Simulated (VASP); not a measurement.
# TiC in VASP: notebook, part 3 of 4

VASP 6.6.1. The steps go on from the part before.

**4. Electric field gradients, PBEsol (equal xy, yz and zx shear strains of -1 %)**

Input file INCAR:

```
PREC     = Accurate       # precision mode
ENCUT    = 520            # plane-wave cutoff, eV
EDIFF    = 1E-8           # SCF threshold, eV
ISMEAR   = -1             # smearing method
SIGMA    = 0.03           # smearing width, eV
LREAL    = F              # projectors in reciprocal space
LASPH    = T              # aspherical terms in the spheres
NELM     = 80             # most SCF steps
ALGO     = Normal         # electronic algorithm
ISIF     = 2              # what is computed and relaxed
LWAVE    = F              # write WAVECAR
LCHARG   = F              # write CHGCAR
GGA      = PS             # functional
LEFG     = T            
NBANDS   = 15             # bands
```

Input file KPOINTS:

```
Automatic mesh
0
Gamma
  14 14 14
```

Input file POSCAR:

```
TiC
1.0
   -0.0216400000      2.1531800000      2.1531800000
    2.1531800000     -0.0216400000      2.1531800000
    2.1531800000      2.1531800000     -0.0216400000
Ti C
1 1
Direct
    0.0000000000      0.0000000000      0.0000000000
    0.5000000000      0.5000000000      0.5000000000
```

Potentials or basis: VASP PAW PBE potentials, release 64 (Ti_sv, C).

Launch:

```
cat potpaw_PBE.64/Ti_sv/POTCAR potpaw_PBE.64/C/POTCAR > POTCAR
mpirun -np 1 vasp_std > vasp.out
```

OUTCAR:

```text
PREC = Accurate
   ENCUT = 520
   EDIFF = 1E-8
   ISMEAR = -1
   LREAL = F
   LASPH = T
   NELM = 80
   ISIF = 2
   GGA = PS

 ion  position               nearest neighbor table
   1  0.000  0.000  0.000-   2 2.16   2 2.16   2 2.16   2 2.16   2 2.16   2 2.16
   2  0.500  0.500  0.500-   1 2.16   1 2.16   1 2.16   1 2.16   1 2.16   1 2.16

  LATTYP: Found a trigonal (rhomboedric) cell.
 ALAT       =     3.0451332507
 COS(alpha) =     0.4899250057

  Lattice vectors:

 A1 = (  -0.0216400000,   2.1531800000,   2.1531800000)
 A2 = (   2.1531800000,  -0.0216400000,   2.1531800000)
 A3 = (   2.1531800000,   2.1531800000,  -0.0216400000)

Analysis of symmetry for initial positions (statically):
=====================================================================
 Subroutine PRICEL returns:
 Original cell was already a primitive cell.

 Routine SETGRP: Setting up the symmetry group for a
 trigonal (rhombohedral) supercell.

 Subroutine GETGRP returns: Found 12 space group operations
 (whereof 12 operations were pure point group operations)
 out of a pool of 12 trial point group operations.

The static configuration has the point symmetry D_3d.

Analysis of symmetry for dynamics (positions and initial velocities):
=====================================================================
 Subroutine PRICEL returns:
 Original cell was already a primitive cell.

 Routine SETGRP: Setting up the symmetry group for a
 trigonal (rhombohedral) supercell.

 Subroutine GETGRP returns: Found 12 space group operations
 (whereof 12 operations were pure point group operations)
 out of a pool of 12 trial point group operations.

The dynamic configuration has the point symmetry D_3d.

 Subroutine INISYM returns: Found 12 space group operations
 (whereof 12 operations are pure point group operations),
 and found     1 'primitive' translations

----------------------------------------------------------------------------------------

                                     Primitive cell

  volume of cell :      20.2660

  direct lattice vectors                    reciprocal lattice vectors
    -0.021640000  2.153180000  2.153180000    -0.228742952  0.231065216  0.231065216
     2.153180000 -0.021640000  2.153180000     0.231065216 -0.228742952  0.231065216
     2.153180000  2.153180000 -0.021640000     0.231065216  0.231065216 -0.228742952

  length of vectors
     3.045133251  3.045133251  3.045133251     0.398880441  0.398880441  0.398880441

  position of ions in fractional coordinates (direct lattice)
     0.000000000  0.000000000  0.000000000
     0.500000000  0.500000000  0.500000000

  ion indices of the primitive-cell ions
   primitive index   ion index
                 1           1
                 2           2

----------------------------------------------------------------------------------------

 KPOINTS: Automatic mesh

Automatic generation of k-mesh.
 Grid dimensions read from file:
 generate k-points for:   14   14   14

[... 81 lines left out ...]
   IMIX   =      4    mixing-type and parameters
     AMIX     =   0.40;   BMIX     =  1.00
     AMIX_MAG =   1.60;   BMIX_MAG =  1.00
  volume/ion in A,a.u.               =      10.13        68.38
  Fermi-wavevector in a.u.,A,eV,Ry     =   1.513068  2.859284 31.148837  2.289375
  Thomas-Fermi vector in A             =   2.622908
   LORBIT       =      0    0 simple, 1 ext, 2 COOP (PROOUT), +10 PAW based schemes
   GGA     = PS    functional components
   LHFCALC =     F    Hartree Fock is set to
   AEXX    =    0.0000 exact exchange contribution
   IVDW    =     0    specifies the selected vdW correction
   LEPSILON=     F    determine dielectric tensor
   LRPA    =     F    only Hartree local field effects (RPA)
 non-spin polarized calculation
  energy-cutoff  :      520.00
  volume of cell :       20.27
 maximum number of plane-waves:       556
   NGX = 11   NGY = 11   NGZ = 11

 number of electron      16.0000000 magnetization

 Free energy of the ion-electron system (eV)
  ---------------------------------------------------
  ext. energy  EPLUGINS =         0.00000000
  ---------------------------------------------------
  free energy    TOTEN  =       -19.79071210 eV

  energy without entropy =      -19.78976293  energy(sigma->0) =      -19.79023752

 E-fermi :   9.3193     XC(G=0): -12.8728

 val. band max:        9.2883378074   @ k =   0.4286   0.4286  -0.0000
 cond. band min:       9.3265840433   @ k =   0.4286   0.3571  -0.0000
 fundamental gap:      0.0382462360
 Fermi energy:         9.3193267075

 k-point     1 :       0.0000    0.0000    0.0000
  band No.  band energies     occupation
      1     -46.9917      2.00000
      2     -23.1208      2.00000
      3     -23.1208      2.00000
      4     -23.1091      2.00000
      5      -3.0487      2.00000
      6       9.9456      0.00000
      7       9.9456      0.00000
      8      10.0914      0.00000
      9      10.9973      0.00000
     10      10.9973      0.00000
     11      11.0645      0.00000
     12      11.0645      0.00000
     13      11.1212      0.00000
     14      19.8440      0.00000
[... 401 lines left out ...]
      2     -23.3708      2.00000
      3     -23.1752      2.00000
      4     -23.1715      2.00000
      5      -1.5856      2.00000
      6       6.1470      2.00000
      7       7.6480      2.00000
      8       8.2770      2.00000
      9      10.1136      0.00000
     10      11.6505      0.00000
     11      12.7382      0.00000
     12      13.8967      0.00000
     13      15.7483      0.00000
     14      21.4466      0.00000
     15      23.5791      0.00000

 [... further k-points ...]

------------------------ aborting loop because EDIFF is reached ----------------------------------------

  FORCE on cell =-STRESS in cart. coord.  units (eV):
  Direction    XX          YY          ZZ          XY          YZ          ZX
  --------------------------------------------------------------------------------------
  -------------------------------------------------------------------------------------
  Total       -0.7427530     -0.7427530     -0.7427530      0.2109222      0.2109222      0.2109222
  in kB      -58.7199836    -58.7199836    -58.7199836     16.6749245     16.6749245     16.6749245
  external PRESSURE =     -58.7199836 kB  Pullay stress =       0.0000000 kB

 VOLUME and BASIS-vectors are now :
 -----------------------------------------------------------------------------
  energy-cutoff  :      520.00
  volume of cell :       20.27
      direct lattice vectors                 reciprocal lattice vectors
    -0.021640000  2.153180000  2.153180000    -0.228742952  0.231065216  0.231065216
     2.153180000 -0.021640000  2.153180000     0.231065216 -0.228742952  0.231065216
     2.153180000  2.153180000 -0.021640000     0.231065216  0.231065216 -0.228742952

 POSITION                                       TOTAL-FORCE (eV/Angst)
 -----------------------------------------------------------------------------------
      0.00000      0.00000      0.00000         0.000000      0.000000      0.000000
      2.14236      2.14236      2.14236        -0.000000     -0.000000     -0.000000
 -----------------------------------------------------------------------------------
    total drift:                                0.000000     -0.000000     -0.000000

  FREE ENERGIE OF THE ION-ELECTRON SYSTEM (eV)
  ---------------------------------------------------
  free  energy   TOTEN  =       -19.7907121042 eV

  energy  without entropy=      -19.7897629314  energy(sigma->0) =      -19.79023752

 Electric field gradients (V/A^2)
---------------------------------------------------------------------
 ion       V_xx      V_yy      V_zz      V_xy      V_xz      V_yz
---------------------------------------------------------------------
   1       0.000     0.000    -0.000     0.176     0.176     0.176
   2       0.000     0.000    -0.000     0.435     0.435     0.435
---------------------------------------------------------------------

 Electric field gradients after diagonalization (V/A^2)
 (convention: |V_zz| > |V_xx| > |V_yy|)
----------------------------------------------------------------------
 ion       V_xx      V_yy      V_zz     asymmetry (V_yy - V_xx)/ V_zz
----------------------------------------------------------------------
   1      -0.176    -0.176     0.351       0.000
   2      -0.435    -0.435     0.869       0.000
----------------------------------------------------------------------

           NMR quadrupolar parameters

 Cq : quadrupolar parameter    Cq=e*Q*V_zz/h
 eta: asymmetry parameters     (V_yy - V_xx)/ V_zz
 Q  : nuclear electric quadrupole moment in mb (millibarn)
----------------------------------------------------------------------
 ion       Cq(MHz)       eta       Q (mb)
----------------------------------------------------------------------
   1       0.001       0.000       1.000
   2       0.002       0.000       1.000
----------------------------------------------------------------------
```

Run time: 78 s. Hardware: 1 thread of Intel Xeon Platinum 8259CL at 2.50GHz (Skylake/Cascade Lake), shared host; peak memory 0.21 GiB.

Results:

```yaml
Free_energy: -19.7907 eV
Pressure: -5.9 GPa
Band_gap_on_the_k_mesh: zero (bands 8 and 9 overlap by 1.11 eV)
Largest_electric_field_gradient_by_atom: Ti +0.4; C +0.9 V/Å²
```

Stress tensor (GPa, compression positive):
```
-5.87  1.67  1.67
 1.67 -5.87  1.67
 1.67  1.67 -5.87
```

Levels at points of the mesh, in eV from the Fermi level:
| k point | band 4 | band 5 | band 6 | band 7 | band 8 | band 9 | band 10 | band 11 | band 12 | band 13 |
| --- | --- | --- | --- | --- | --- | --- | --- | --- | --- | --- |
| (0.00, 0.00, 0.00) | -32.43 | -12.37 | 0.63 | 0.63 | 0.77 | 1.68 | 1.68 | 1.75 | 1.75 | 1.80 |
| (0.50, 0.00, 0.00) | -32.48 | -8.86 | -5.88 | -2.93 | -2.79 | 2.88 | 2.97 | 4.12 | 8.20 | 8.22 |
| (0.50, 0.50, 0.00) | -32.60 | -10.06 | -3.43 | -1.67 | -0.08 | 0.06 | 2.75 | 3.54 | 3.55 | 5.89 |
| (0.50, 0.50, 0.50) | -32.49 | -8.75 | -5.87 | -2.98 | -2.98 | 2.98 | 2.98 | 4.20 | 8.05 | 8.29 |

Electric field gradients, principal values (V/Å²):
```tsv
atom	least	middle	greatest (by size)
1 Ti	-0.176	-0.176	0.351
2 C	-0.435	-0.435	0.869
```

Caveat: the cell differs from its parent crystal (equal xy, yz and zx shear strains of -1 %); the cell stands under tension; without QUAD_EFG the Cq values of the log hold for a quadrupole moment of 1 mb, not for the nuclei; the PAW data sets were made with another functional, which shifts forces and pressure a little.

(Continued in part 4 of 4.)

The gap in the log of VASP goes by the Fermi energy; the results here count the filled bands.